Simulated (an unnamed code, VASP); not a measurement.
# SiC in VASP and in the unnamed code

```
CELL_PARAMETERS angstrom
2.17814 -2.17814 0.00000
2.17814 0.00000 -2.17814
10.52785 7.80495 7.80495
ATOMIC_POSITIONS crystal
Si 0.83507 0.83507 0.39580
Si 0.23785 0.23785 0.22913
Si 0.43229 0.43229 0.56247
Si 0.62672 0.62672 0.89580
Si 0.02950 0.02950 0.72913
Si 0.64064 0.64064 0.06247
C 0.48437 0.48437 0.43747
C 0.88716 0.88716 0.27080
C 0.08159 0.08159 0.60413
C 0.27602 0.27602 0.93747
C 0.67881 0.67881 0.77080
C 0.28994 0.28994 0.10413
```

Alike in both runs: task single point; functional r2SCAN; k mesh 10 × 10 × 2; occupations gaussian, width 0.05 eV; no spin polarisation.

|  | VASP | unnamed code |
| --- | --- | --- |
| version | VASP 6.6.1 | unnamed code |
| potentials or method | VASP PAW PBE potentials, release 64 (Si, C) | scalar-relativistic, plane waves, PAW |
| plane-wave cutoff (eV) | 520 | 500 |
| valence electrons in the cell | 48 | 48 |

The unnamed code gave:

```
gap on the k mesh at the Fermi level (eV)                     : 0.81
least direct gap on the mesh (eV)                             : 1.43
pressure (GPa)                                                : -0.1
traceless stress, the component that is largest in VASP (GPa) : 8.12
rms of the force components (eV/Å)                            : 0.404
```

Task: Estimate VASP's values.

Result: gap on the k mesh at the Fermi level (eV): 0.81; least direct gap on the mesh (eV): 1.43; pressure (GPa): -0.3; traceless stress, the component that is largest in VASP (GPa): 8.14; rms of the force components (eV/Å): 0.404.

VASP's potentials were made for PBE, not for r2SCAN. Atom by atom the forces differ by 0.005 eV/Å (rms over components). With one functional, cell and mesh, what is left measures potentials, basis and numerics.

Cost of the runs:

|  | VASP | unnamed code |
| --- | --- | --- |
| wall time | not given | 31 s |
| run on | 1 core | 2 threads |
| processor | virtual AMD Turin | virtual AMD Turin (Zen 5) |
| launch command | `mpirun -np 1 vasp_std > vasp.out` | `dft run input.yaml --threads 2 --pin off --max-ram 5120MiB --backend cpu --events-out ev --progress --plain --runs-dir out` |

Each time is that of a single run on a shared host, so it is rough. A run may also have computed things that aren't shown. The unnamed code was a development build. These times show the scale of the cost.
